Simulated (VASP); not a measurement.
The system is Zn.

```
Zn
1.0
     2.28319   -1.31715    0.00000
     2.28319    1.31715    0.00000
    -1.60226    0.00000    7.34876
Zn
3
Cartesian
  3.0168 0.0000 2.4582
  -0.0526 0.0000 4.8906
  0.0000 0.0000 0.0000
```

Base run:

* Program: VASP 6.6.1
* Functional: r2SCAN
* Potentials or basis: VASP PAW PBE potentials, release 64 (Zn)
* Cutoff: 520 eV
* k mesh: 12 × 12 × 4
* Occupations: fermi-dirac, width 0.05 eV
* Spin: no spin polarisation

Its results: band gap on the k mesh zero (bands 18 and 19 overlap by 4.46 eV); pressure -1.4 GPa; largest force 0.017 eV/Å.

Q: The run is repeated on the same cell with these changes: functional from r2SCAN to PBE; further incar settings from ALGO = Normal; EDIFF = 1e-06; NBANDS = 25 to ALGO = Fast; EDIFF = 1e-06; NBANDS = 25. What comes out?

A: Band gap on the k mesh zero (bands 18 and 19 overlap by 4.34 eV); pressure 2.6 GPa; largest force 0.016 eV/Å.

Caveats: the stress differs along the axes, from -4 to 3 GPa (at least some runs); the PAW data sets were made with another functional, which shifts forces and pressure a little (at least some runs).

Wall time of the runs with 3 atoms in the input: PBE single point, 71 s on one MPI rank of AMD EPYC 9R45 (Zen 5); r2SCAN single point, 4.2 min on one MPI rank of Intel Xeon 6975P-C (Granite Rapids). Launch command: `mpirun -np 1 vasp_std > vasp.out`. Each time covers all that its run computed. The hosts were shared with other jobs, which can slow a run.
